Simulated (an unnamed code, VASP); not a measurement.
**One calculation of Ce2HfO6, two programs**

The input INCAR:

```
PREC = Accurate
ENCUT = 600
EDIFF = 1E-6
ISMEAR = 0
SIGMA = 0.1
LREAL = False
LASPH = True
NELM = 80
ALGO = Normal
ISIF = 3
LWAVE = False
LCHARG = False
GGA = PE
IBRION = 2
NSW = 90
EDIFFG = -0.04
```

The input KPOINTS:

```
Automatic mesh
0
Gamma
  6 6 2
```

POSCAR

```
Ce2HfO6
1.0
    3.9953454300      0.0000000000      0.0000000000
   -1.9976727100      3.4600706400      0.0000000000
    0.0000000000      0.0000000000      9.7865576400
Ce Hf O
2 1 6
Direct
    0.6666666700      0.3333333300      0.8333333300
    0.3333333300      0.6666666700      0.1666666700
    0.0000000000      0.0000000000      0.5000000000
    0.0000000000      0.0000000000      0.7500000000
    0.3333333300      0.6666666700      0.4166666700
    0.6666666700      0.3333333300      0.0833333300
    0.6666666700      0.3333333300      0.5833333300
    0.0000000000      0.0000000000      0.2500000000
    0.3333333300      0.6666666700      0.9166666700
```

Input for the unnamed code:

```yaml
crystal:
  lattice:
    - [3.99534543, 0.0, 0.0]
    - [-1.99767271, 3.46007064, 0.0]
    - [0.0, 0.0, 9.78655764]
  atoms:
    - { symbol: Ce, position: [0.66666667, 0.33333333, 0.83333333] }
    - { symbol: Ce, position: [0.33333333, 0.66666667, 0.16666667] }
    - { symbol: Hf, position: [0.0, 0.0, 0.5] }
    - { symbol: O, position: [0.0, 0.0, 0.75] }
    - { symbol: O, position: [0.33333333, 0.66666667, 0.41666667] }
    - { symbol: O, position: [0.66666667, 0.33333333, 0.08333333] }
    - { symbol: O, position: [0.66666667, 0.33333333, 0.58333333] }
    - { symbol: O, position: [0.0, 0.0, 0.25] }
    - { symbol: O, position: [0.33333333, 0.66666667, 0.91666667] }
basis:
  ecutwfc: 420
kpoints:
  mp_grid: { grid: [6, 6, 2] }
hamiltonian:
  xc: pbe
scf:
  occupations: { method: gaussian, width: 0.1 }
  lower_state_search: "off"
output:
  forces: true
  stress: true
  eigenvalues: true
relax:
  adjacent_minimum: "off"
  f_tol: 0.04
  max_steps: 70
  cell: { stress_tol: 0.4 }
```

Alike in both runs: task relaxation of cell and atoms; functional PBE; k mesh 6 × 6 × 2; occupations gaussian, width 0.1 eV; no spin polarisation.

|  | VASP | unnamed code |
| --- | --- | --- |
| version | VASP 6.6.1 | unnamed code |
| potentials or method | VASP PAW PBE potentials, release 64 (Ce, Hf_pv, O) | scalar-relativistic, plane waves, PAW |
| plane-wave cutoff (eV) | 600 | 420 |
| valence electrons in the cell | 70 | 86 |

```tsv
	VASP	unnamed code	unnamed code less VASP
gap on the k mesh at the Fermi level, each at its own relaxed structure (eV)	1.60	1.61	+0.015
relaxed volume (Å³/atom)	12.67	12.74	+0.070
relaxed length of the cell vector where the two differ most in proportion (Å)	9.152	9.190	+0.0379
```

VASP's potentials hold 70 valence electrons a cell and the unnamed code's 86, so a difference there can come from the potentials and not from the codes.

Neither program's run includes spin-orbit coupling. Noted on VASP's run: the volume moved by over 15 %.

Run times:

|  | unnamed code | VASP |
| --- | --- | --- |
| wall time | 37 s | not given |
| run on | 1 thread | 1 core |
| processor | Intel Xeon 6975P-C (Granite Rapids) | AMD EPYC 9R45 (Zen 5) |
| launch command | `dft run input.yaml --threads 1 --pin off --max-ram 2560MiB --backend cpu --events-out ev --progress --plain --runs-dir out` | `mpirun -np 1 vasp_std > vasp.out` |

Each run was timed once on a host shared with other jobs, which can slow it. The unnamed code's time covers its whole relaxation, of 8 steps. The unnamed code was a development build. These times show the scale of the cost.
